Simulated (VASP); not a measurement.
A run of VASP 6.6.1:

The input INCAR:

```
SYSTEM = AlIr
PREC = Accurate ; ENCUT = 500
EDIFF = 1E-6 ; ISMEAR = -1
SIGMA = 0.1 ; LREAL = .FALSE.
LASPH = .TRUE. ; NELM = 120
ALGO = Normal ; ISIF = 2
LWAVE = .FALSE. ; LCHARG = .FALSE.
GGA = PS ; NBANDS = 13
GGA_COMPAT = .FALSE.
```

KPOINTS

```
regular mesh
0
G
  4 4 4
  0 0 0
```

File POSCAR:

```
AlIr
1.0
    2.9945500000      0.0000000000      0.0000000000
    0.0000000000      2.9945500000      0.0000000000
    0.0000000000      0.0000000000      2.9945500000
Al Ir
1 1
Direct
   -0.0020795962     -0.0150913115      0.0001969473
    0.5002919132      0.5021183703      0.4999723545
```

Potentials or basis: VASP PAW PBE potentials, release 64 (Al, Ir).

The run is started by

```sh
$ cat potpaw_PBE.64/Al/POTCAR potpaw_PBE.64/Ir/POTCAR > POTCAR
$ mpirun -np 1 vasp_std > vasp.out
```

Hardware: 1 thread of Intel Xeon 8259CL (shared host).

Problem. Estimate the wall time of this run.

Solution. It took 10 s on 1 thread of Intel Xeon 8259CL, with other jobs on the host, peak memory 0.15 GiB. Counts: scf iterations 11, k points 36.
